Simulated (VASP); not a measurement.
# YMn2 in VASP: single point with PBE

Aim: the single point of YMn2 with PBE.

Everything below comes from runs of VASP 6.6.1. Logs are shortened: lines on timing, memory, paths and dates and some standing lists are left out, and cuts for length are marked.

## Step 1: The cell of the first run

The cell holds a slab with vacuum, 6 atoms: a = 5.334 Å, b = 5.126 Å, c = 13.479 Å, α = 90.00°, β = 90.00°, γ = 90.96°.

## Step 2: Single point, PBE

Input file INCAR:

```
SYSTEM = YMn2
ALGO = Normal
EDIFF = 1E-6
ENCUT = 400
GGA = PE
GGA_COMPAT = .False.
ISIF = 2
ISMEAR = -1
LASPH = .True.
LCHARG = .False.
LREAL = .False.
LWAVE = .False.
NBANDS = 46
NELM = 120
NELMDL = -8
PREC = Accurate
SIGMA = 0.1
```

Input file KPOINTS:

```
Automatic mesh
0
Gamma
  4 4 1
  0 0.5 0
```

Input file POSCAR:

```
YMn2
1.0
    5.3343570000      0.0000000000      0.0000000000
   -0.0859980000      5.1249080000      0.0000000000
    0.0000000000      0.0000000000     13.4794770000
Mn Y
4 2
Direct
    0.7131160000      0.5596950000      0.0515650000
    0.9401780000      0.3312550000      0.1661630000
    0.9409800000      0.7768350000      0.1674390000
    0.2111970000      0.5758110000      0.0429830000
    0.4468810000      0.5518290000      0.2456050000
    0.4412650000      0.0630860000      0.1085530000
```

Potentials or basis: VASP PAW PBE potentials, release 64 (Mn_pv, Y_sv).

The run is started by

```bash
cat potpaw_PBE.64/Mn_pv/POTCAR potpaw_PBE.64/Y_sv/POTCAR > POTCAR
mpirun -np 1 vasp_std > vasp.out
```

OUTCAR:

```text
SYSTEM = YMn2
   EDIFF = 1E-6
   ENCUT = 400
   GGA = PE
   ISIF = 2
   ISMEAR = -1
   LASPH = .True.
   LREAL = .False.
   NELM = 120
   NELMDL = -8
   PREC = Accurate

 ion  position               nearest neighbor table
   1  0.713  0.560  0.052-   3 2.26   2 2.30   4 2.66   4 2.68   5 2.98   6 3.01   6 3.08
   2  0.940  0.331  0.166-   3 2.28   1 2.30   4 2.52   3 2.84   5 3.07   6 3.07   5 3.10   6 3.12

   3  0.941  0.777  0.167-   1 2.26   2 2.28   4 2.45   2 2.84   5 3.05   6 3.13   5 3.13   6 3.17

   4  0.211  0.576  0.043-   3 2.45   2 2.52   1 2.66   1 2.68   6 2.90   5 3.01   6 3.05
   5  0.447  0.552  0.246-   1 2.98   4 3.01   3 3.05   2 3.07   2 3.10   6 3.11   3 3.13   6 3.21

   6  0.441  0.063  0.109-   4 2.90   1 3.01   4 3.05   2 3.07   1 3.08   5 3.11   2 3.12   3 3.13
                             3 3.17   5 3.21

  Warning from LATTYP: Monoclinic adjustment (A1->A3, A2->A1, A3->A2)!
  LATTYP: Found a simple monoclinic cell.
 ALAT       =     5.1256294896
 B/A-ratio  =     2.6298188403
 C/A-ratio  =     1.0407223173
 COS(beta)  =    -0.0167780368

  Lattice vectors:

 A1 = (  -0.0859980000,   5.1249080000,   0.0000000000)
 A2 = (   0.0000000000,   0.0000000000,  13.4794770000)
 A3 = (   5.3343570000,   0.0000000000,   0.0000000000)

Analysis of symmetry for initial positions (statically):
=====================================================================
 Subroutine PRICEL returns:
 Original cell was already a primitive cell.

 Routine SETGRP: Setting up the symmetry group for a
 simple monoclinic supercell.

 Subroutine GETGRP returns: Found  1 space group operations
 (whereof  1 operations were pure point group operations)
 out of a pool of  4 trial point group operations.

The static configuration has the point symmetry C_1 .

Analysis of symmetry for dynamics (positions and initial velocities):
=====================================================================
 Subroutine PRICEL returns:
 Original cell was already a primitive cell.

 Routine SETGRP: Setting up the symmetry group for a
 simple monoclinic supercell.

 Subroutine GETGRP returns: Found  1 space group operations
 (whereof  1 operations were pure point group operations)
 out of a pool of  4 trial point group operations.

The dynamic configuration has the point symmetry C_1 .

 Subroutine INISYM returns: Found  1 space group operations
 (whereof  1 operations are pure point group operations),
 and found     1 'primitive' translations

----------------------------------------------------------------------------------------

                                     Primitive cell

  volume of cell :     368.5031

  direct lattice vectors                    reciprocal lattice vectors
     5.334357000  0.000000000  0.000000000     0.187464019  0.003145721  0.000000000
    -0.085998000  5.124908000  0.000000000     0.000000000  0.195125454  0.000000000
     0.000000000  0.000000000 13.479477000     0.000000000  0.000000000  0.074186855

  length of vectors
     5.334357000  5.125629490 13.479477000     0.187490410  0.195125454  0.074186855

  position of ions in fractional coordinates (direct lattice)
     0.713116000  0.559695000  0.051565000
     0.940178000  0.331255000  0.166163000
     0.940980000  0.776835000  0.167439000
     0.211197000  0.575811000  0.042983000
     0.446881000  0.551829000  0.245605000
     0.441265000  0.063086000  0.108553000

  ion indices of the primitive-cell ions
   primitive index   ion index
                 1           1
                 2           2
                 3           3
                 4           4
                 5           5
                 6           6

----------------------------------------------------------------------------------------

 KPOINTS: Automatic mesh

Automatic generation of k-mesh.
 Grid dimensions read from file:
 generate k-points for:    4    4    1

 Generating k-lattice:

  Cartesian coordinates                     Fractional coordinates (reciprocal lattice)
     0.046866005  0.000786430  0.000000000     0.250000000  0.000000000  0.000000000
     0.000000000  0.048781363  0.000000000     0.000000000  0.250000000  0.000000000
     0.000000000  0.000000000  0.074186855     0.000000000  0.000000000  1.000000000

  Length of vectors
     0.046872602  0.048781363  0.074186855

  Shift w.r.t. Gamma in fractional coordinates (k-lattice)
     0.000000000  0.500000000  0.000000000

 Subroutine IBZKPT returns following result:
 ===========================================

 Found      8 irreducible k-points:

 Following reciprocal coordinates:
            Coordinates               Weight
  0.000000  0.125000  0.000000      2.000000
  0.250000  0.125000  0.000000      2.000000
  0.500000  0.125000  0.000000      2.000000
 -0.250000  0.125000  0.000000      2.000000
  0.000000  0.375000  0.000000      2.000000
  0.250000  0.375000  0.000000      2.000000
  0.500000  0.375000  0.000000      2.000000
 -0.250000  0.375000  0.000000      2.000000
   k-points           NKPTS =      8   k-points in BZ     NKDIM =      8   number of bands    NBANDS=     46
   number of dos      NEDOS =    301   number of ions     NIONS =      6
   total plane-waves  NPLWV = 116640
   dimension x,y,z NGX =    36 NGY =   36 NGZ =   90
   dimension x,y,z NGXF=    72 NGYF=   72 NGZF=  180
   ions per type =               4   2
   NGX,Y,Z   is equivalent  to a cutoff of  11.22, 11.68, 11.10 a.u.
   NGXF,Y,Z  is equivalent  to a cutoff of  22.44, 23.35, 22.20 a.u.
 SYSTEM =  YMn2
   PREC   = accura    normal or accurate (medium, high low for compatibility)
   ISTART =      0    job   : 0-new  1-cont  2-samecut
   ICHARG =      2    charge: 1-file 2-atom 10-const
   ISPIN  =      1    spin polarized calculation?
   LNONCOLLINEAR =      F non collinear calculations
   LSORBIT =      F    spin-orbit coupling
   LASPH  =      T    aspherical Exc in radial PAW
   ENCUT  =  400.0 eV  29.40 Ry    5.42 a.u.   8.70  8.36 21.98*2*pi/ulx,y,z
   NELM   =    120;   NELMIN=  2; NELMDL= -8     # of ELM steps
   EDIFF  = 0.1E-05   stopping-criterion for ELM
   LREAL  =      F    real-space projection
   EDIFFG = 0.1E-04   stopping-criterion for IOM
   NSW    =      0    number of steps for IOM
   IBRION =     -1    ionic relax: 0-MD 1-quasi-New 2-CG
   NFREE  =      0    steps in history (QN), initial steepest desc. (CG)
   ISIF   =      2    stress and relaxation
   ISYM   =      2    0-nonsym 1-usesym 2-fastsym
   POTIM  = 0.5000    time-step for ionic-motion
   TEBEG  =    0.0;   TEEND  =   0.0 temperature during run
   PSTRESS=    0.0 pullay stress
   NELECT =      74.0000    total number of electrons
   NUPDOWN=      -1.0000    fix difference up-down
   EMIN   =  10.00;   EMAX   =-10.00  energy-range for DOS
   EFERMI =   0.00;   METHOD = LEGACY
   ISMEAR =    -1;   SIGMA  =   0.10  broadening in eV -4-tet -1-fermi 0-gaus
   EFERMI_NEDOS =   21; number of points for ismear=-14 and -15
   IALGO  =     38    algorithm
   IMIX   =      4    mixing-type and parameters
     AMIX     =   0.40;   BMIX     =  1.00
     AMIX_MAG =   1.60;   BMIX_MAG =  1.00
  volume/ion in A,a.u.               =      61.42       414.46
  Fermi-wavevector in a.u.,A,eV,Ry     =   0.958676  1.811634 12.504556  0.919059
  Thomas-Fermi vector in A             =   2.087804
   LORBIT       =      0    0 simple, 1 ext, 2 COOP (PROOUT), +10 PAW based schemes
   GGA     = PE    functional components
   LHFCALC =     F    Hartree Fock is set to
   AEXX    =    0.0000 exact exchange contribution
   IVDW    =     0    specifies the selected vdW correction
   LEPSILON=     F    determine dielectric tensor
   LRPA    =     F    only Hartree local field effects (RPA)
 non-spin polarized calculation
  energy-cutoff  :      400.00
  volume of cell :      368.50
 maximum number of plane-waves:      6709
 NGX is ok and might be reduce to    36
   NGX = 17   NGY = 17   NGZ = 43

 number of electron      73.9999995 magnetization

 Free energy of the ion-electron system (eV)
  ---------------------------------------------------
  ext. energy  EPLUGINS =         0.00000000
  ---------------------------------------------------
  free energy    TOTEN  =       -40.49964856 eV

  energy without entropy =      -39.91437397  energy(sigma->0) =      -40.20701126

 E-fermi :  -0.6588     XC(G=0):  -4.8129

 val. band max:       -0.6696993395   @ k =   0.0000   0.3750   0.0000
 cond. band min:      -0.6449818146   @ k =  -0.2500   0.1250   0.0000
 fundamental gap:      0.0247175249
 Fermi energy:        -0.6588441758

 k-point     1 :       0.0000    0.1250    0.0000
  band No.  band energies     occupation
      1     -48.8663      2.00000
      2     -48.6063      2.00000
      3     -48.5443      2.00000
      4     -48.5191      2.00000
      5     -48.4072      2.00000
      6     -48.3634      2.00000
[... 38 lines left out ...]
     45       0.7710      0.00000
     46       0.8312      0.00000

 k-point     2 :       0.2500    0.1250    0.0000
  band No.  band energies     occupation
      1     -48.8640      2.00000
      2     -48.6076      2.00000
      3     -48.5448      2.00000
      4     -48.5142      2.00000
      5     -48.4059      2.00000
      6     -48.3572      2.00000
[... 38 lines left out ...]
     45       0.6036      0.00001
     46       0.8211      0.00000

 k-point     3 :       0.5000    0.1250    0.0000
  band No.  band energies     occupation
      1     -48.8617      2.00000
      2     -48.6088      2.00000
      3     -48.5455      2.00000
      4     -48.5094      2.00000
      5     -48.4048      2.00000
      6     -48.3498      2.00000
[... 234 lines left out ...]
     45       0.5265      0.00001
     46       0.8527      0.00000

 k-point     8 :      -0.2500    0.3750    0.0000
  band No.  band energies     occupation
      1     -48.8458      2.00000
      2     -48.5980      2.00000
      3     -48.5469      2.00000
      4     -48.5085      2.00000
      5     -48.4089      2.00000
      6     -48.3568      2.00000
[... 38 lines left out ...]
     45       0.4160      0.00004
     46       0.7444      0.00000

------------------------ aborting loop because EDIFF is reached ----------------------------------------

  FORCE on cell =-STRESS in cart. coord.  units (eV):
  Direction    XX          YY          ZZ          XY          YZ          ZX
  --------------------------------------------------------------------------------------
  -------------------------------------------------------------------------------------
  Total      -13.0259556     -6.9681931     -5.2471346      0.5906729      0.2844849     -0.1335860
  in kB      -56.6342278    -30.2962984    -22.8134831      2.5681266      1.2368828     -0.5808050
  external PRESSURE =     -36.5813364 kB  Pullay stress =       0.0000000 kB

 VOLUME and BASIS-vectors are now :
 -----------------------------------------------------------------------------
  energy-cutoff  :      400.00
  volume of cell :      368.50
      direct lattice vectors                 reciprocal lattice vectors
     5.334357000  0.000000000  0.000000000     0.187464019  0.003145721  0.000000000
    -0.085998000  5.124908000  0.000000000     0.000000000  0.195125454  0.000000000
     0.000000000  0.000000000 13.479477000     0.000000000  0.000000000  0.074186855

 POSITION                                       TOTAL-FORCE (eV/Angst)
 -----------------------------------------------------------------------------------
      3.75588      2.86839      0.69507        -0.067264      0.170465      1.647996
      4.98676      1.69765      2.23979        -0.058756      0.438725     -0.929052
      4.95272      3.98121      2.25699         0.043524     -0.446869     -1.270548
      1.07708      2.95098      0.57939         0.142933     -0.133489      1.889855
      2.33637      2.82807      3.31063        -0.031608      0.169469     -0.053874
      2.34844      0.32331      1.46324        -0.028828     -0.198301     -1.284376
 -----------------------------------------------------------------------------------
    total drift:                                0.000318     -0.001816      0.000516

  FREE ENERGIE OF THE ION-ELECTRON SYSTEM (eV)
  ---------------------------------------------------
  free  energy   TOTEN  =       -40.4996485569 eV

  energy  without entropy=      -39.9143739728  energy(sigma->0) =      -40.20701126
```

Run time: 3.7 min. Hardware: 1 thread of Intel Xeon (Emerald Rapids), shared host; peak memory 0.37 GiB.

Results:

| Property | Result |
| --- | --- |
| Free energy | -40.4996 eV |
| Largest force | 1.900 eV/Å |
| Band gap on the k mesh | zero (bands 37 and 38 overlap by 0.12 eV) |

Forces on the atoms (eV/Å):
```
Mn  -0.067  0.170  1.648
Mn  -0.059  0.439 -0.929
Mn   0.044 -0.447 -1.271
Mn   0.143 -0.133  1.890
Y   -0.032  0.169 -0.054
Y   -0.029 -0.198 -1.284
```

Caveat: there is no dipole correction, which matters where the two faces differ; the run has no spin polarisation. Spin polarisation is off, so any magnetic state and its effect on volume and gap are missing.

The gap in the log of VASP goes by the Fermi energy; the results here count the filled bands.